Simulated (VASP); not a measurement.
Set up this calculation in VASP 6.6.1, as the native input.

- Task: relaxation of cell and atoms
- Functional: PBE
- Potentials or basis: VASP PAW PBE potentials, release 64 (Dy_3, Br), 4f in core
- Cutoff: 500 eV
- k mesh: 10 × 10 × 10
- Occupations: gaussian, width 0.1 eV
- Spin: no spin polarisation
- Dipole correction: no
- Further INCAR settings: ALGO = Normal; EDIFF = 1e-07; IBRION = 2; EDIFFG = -0.01; NSW = 100; ISIF = 3

The structure of Dy3Br lies in POSCAR:

```
Dy3Br
1.0
    4.8037356700      0.0000000000      0.0000000000
    0.0000000000      4.8037356700      0.0000000000
    0.0000000000      0.0000000000      4.8037356700
Dy Br
3 1
Direct
    0.5000000000      0.0000000000      0.5000000000
    0.0000000000      0.5000000000      0.5000000000
    0.5000000000      0.5000000000      0.0000000000
    0.0000000000      0.0000000000      0.0000000000
```

The cell was generated, and may not be a known phase.

One way to write it, as run:

INCAR

```
SYSTEM = Dy3Br
  PREC = Accurate
  ENCUT = 500
  EDIFF = 1E-7
  ISMEAR = 0
  SIGMA = 0.1
  LREAL = .FALSE.
  LASPH = .TRUE.
  NELM = 200
  ALGO = Normal
  ISIF = 3
  LWAVE = .FALSE.
  LCHARG = .FALSE.
  GGA = PE
  IBRION = 2
  NSW = 100
  EDIFFG = -0.01
  GGA_COMPAT = .FALSE.
  NELMIN = 4
  LMAXMIX = 6
```

KPOINTS

```
Automatic mesh
0
G
  10 10 10
  0 0 0
```

Potentials or basis: VASP PAW PBE potentials, release 64 (Dy_3, Br), 4f in core.

Launch:

```sh
$ cat potpaw_PBE.64/Dy_3/POTCAR potpaw_PBE.64/Br/POTCAR > POTCAR
$ mpirun -np 1 vasp_std > vasp.out
```

Results of the run:

The relaxed volume is 29.12 Å³/atom and the relaxed cell is a = 4.884 Å, b = 4.884 Å, c = 4.884 Å, α = 90.00°, β = 90.00°, γ = 90.00°. The space group after relaxing (to 0.1 Å) is Pm-3m (No. 221). The energy gained by relaxing is 7.4 meV/atom. The ionic steps are 3, the pressure after relaxing is 0.0 GPa and the band gap on the k mesh is zero (bands 17 and 18 overlap by 1.31 eV).

Caveat: spin-orbit coupling is left out, which moves the levels of the heavy elements; the 4f electrons are frozen in the core, so they carry no moment and show no levels; the run has no spin polarisation.

It took 2.8 min on 1 thread of AMD EPYC 9R45 96-Core Processor (Zen 5), on a shared host, peak memory 0.26 GiB.
